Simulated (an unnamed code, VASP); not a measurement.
Two plane-wave programs on InAs

File POSCAR:

```
InAs
1.0
    0.0000000000      3.0851363778      3.0212965019
    3.0851363778      0.0000000000      3.0212965019
    3.0851363778      3.0851363778      0.0000000000
In As
1 1
Direct
    0.0000000000      0.0000000000      0.0000000000
    0.2500000000      0.2500000000      0.2500000000
```

File INCAR.step1:

```
PREC     = Accurate       # precision mode
ENCUT    = 520            # plane-wave cutoff, eV
ISMEAR   = -1             # smearing method
SIGMA    = 0.02           # smearing width, eV
LREAL    = False          # projectors in reciprocal space
LASPH    = True           # aspherical terms in the spheres
NELM     = 150            # most SCF steps
MAGMOM   = 0 0 0 0 0 0    # initial moments
LSORBIT  = True           # spin-orbit coupling
GGA_COMPAT= False        
NBANDS   = 30             # bands
GGA      = PE             # functional
ALGO     = Normal         # electronic algorithm
EDIFF    = 1E-4           # SCF threshold, eV
LWAVE    = True           # write WAVECAR
LCHARG   = False          # write CHGCAR
```

File INCAR.step2:

```
PREC     = Accurate       # precision mode
ENCUT    = 520            # plane-wave cutoff, eV
EDIFF    = 1E-6           # SCF threshold, eV
ISMEAR   = -1             # smearing method
SIGMA    = 0.02           # smearing width, eV
LREAL    = False          # projectors in reciprocal space
LASPH    = True           # aspherical terms in the spheres
NELM     = 150            # most SCF steps
ALGO     = Normal         # electronic algorithm
ISIF     = 2              # what is computed and relaxed
LWAVE    = False          # write WAVECAR
LCHARG   = False          # write CHGCAR
MAGMOM   = 0 0 0 0 0 0    # initial moments
LORBIT   = 11             # projections on sites
LSORBIT  = True           # spin-orbit coupling
GGA_COMPAT= False        
LORBMOM  = True         
METAGGA  = R2SCAN         # meta-GGA
LMIXTAU  = True         
NBANDS   = 30             # bands
ISTART   = 1
```

Contents of KPOINTS:

```
Automatic mesh
0
Gamma
  8 8 8
```

Input for the unnamed code:

```yaml
crystal:
  lattice:
    - [0.0, 3.0851363778, 3.0212965019]
    - [3.0851363778, 0.0, 3.0212965019]
    - [3.0851363778, 3.0851363778, 0.0]
  atoms:
    - { symbol: In, position: [0.0, 0.0, 0.0] }
    - { symbol: As, position: [0.25, 0.25, 0.25] }
kpoints:
  mp_grid: { grid: [8, 8, 8] }
  band_path:
    path:
      - [0.0, 0.0, 0.0]
      - [-0.5, -0.5, 0.0]
      - [-0.375, -0.375, 0.25]
      - [-0.375, 0.0, 0.375]
      - [0.0, 0.0, 0.5]
      - [-0.5, -0.25, 0.25]
      - [-0.013672, 0.0, -0.013672]
    npoints: 1
hamiltonian:
  xc: r2scan
scf:
  occupations: { method: fermi_dirac, width: 0.02 }
  n_extra_bands: 8
magnetization:
  noncollinear: true
  spin_orbit: true
output:
  forces: true
  stress: true
  eigenvalues: true
```

Change from the starting cell: epitaxial_xy strain +1.0%.

Alike in both runs: task single point; functional r2SCAN; k mesh 8 × 8 × 8; occupations fermi-dirac, width 0.02 eV; non-collinear spin, spin-orbit coupling.

```csv
,VASP,unnamed code
version,VASP 6.6.1,unnamed code
potentials or method,"VASP PAW PBE potentials, release 64 (In_d, As)","plane waves, PAW"
plane-wave cutoff (eV),520,500
valence electrons in the cell,18,28
```

```tsv
	VASP	unnamed code	unnamed code less VASP
pressure (GPa)	-0.5	-0.5	-0.01
traceless stress, the component that is largest in VASP (GPa)	0.49	0.49	0.000
```

VASP's potentials were made for PBE, not for r2SCAN. VASP's potentials hold 18 valence electrons a cell and the unnamed code's 28, so a difference there can come from the potentials and not from the codes.

Cost of the runs:

|  | unnamed code | VASP |
| --- | --- | --- |
| wall time | 7.2 s | not given |
| run on | 2 threads | 1 core |
| processor | AMD EPYC 7R13 (Zen 3) | Intel Xeon 8259CL |
| GPUs | 1 NVIDIA H100 GPU | none |
| launch command | not recorded | `mpirun -np 1 vasp_ncl > vasp.out` |

Each time is that of a single run on a host shared with other jobs, which can slow it. A time includes anything else that the run computed. The unnamed code was a development build.
